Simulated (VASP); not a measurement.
Input of a VASP 6.6.1 run:

The input INCAR:

```
SYSTEM = N
PREC = Accurate
ENCUT = 520
EDIFF = 1E-6
ISMEAR = -1
SIGMA = 0.05
LREAL = .FALSE.
LASPH = .TRUE.
NELM = 80
ALGO = Normal
ISIF = 2
LWAVE = .FALSE.
LCHARG = .TRUE.
GGA = RP
LELF = .TRUE.
LVHAR = .TRUE.
NBANDS = 30
```

Contents of KPOINTS:

```
regular mesh
0
G
  5 5 5
  0 0 0
```

File POSCAR:

```
N
1.0
    6.3069673912      0.0000000000      0.0000000000
    0.0000000000      6.3069673912      0.0000000000
    0.0000000000      0.0000000000      6.3069673912
N
8
Direct
    0.0506201394      0.0506201394      0.0506201394
    0.4493798606      0.9493798606      0.5506201394
    0.5506201394      0.4493798606      0.9493798606
    0.9493798606      0.5506201394      0.4493798606
    0.9493798606      0.9493798606      0.9493798606
    0.5506201394      0.0506201394      0.4493798606
    0.4493798606      0.5506201394      0.0506201394
    0.0506201394      0.4493798606      0.5506201394
```

Potentials or basis: VASP PAW PBE potentials, release 64 (N).

Command:

```bash
$ cat potpaw_PBE.64/N/POTCAR > POTCAR
$ mpirun -np 1 vasp_std > vasp.out
```

Problem. What does it give for the pressure?

Solution. 1.5 GPa.

Problem. Estimate the band gap on the k mesh.

Solution. 7.68 eV (least direct gap 7.69 eV).

Problem. Estimate the largest force.

Solution. 1.743 eV/Å.

Forces on the atoms (eV/Å):
```
N    1.006  1.006  1.006
N   -1.006 -1.006  1.006
N    1.006 -1.006 -1.006
N   -1.006  1.006 -1.006
N   -1.006 -1.006 -1.006
N    1.006  1.006 -1.006
N   -1.006  1.006  1.006
N    1.006 -1.006  1.006
```

Caveat: the standard files for N, O and F lose accuracy on very short bonds; this functional lacks dispersion, which holds the molecules together, so the pressure and a relaxed volume are unreliable; the PAW data sets were made with another functional, which shifts forces and pressure a little; an odd mesh through Γ misses points on the zone boundary, where band edges can lie.

Run time: the RPBE single point behind this (8 atoms in its input) took 38 s of wall time on one MPI rank of Intel Xeon 6975P-C (Granite Rapids). The host was shared with other jobs, which can slow a run.
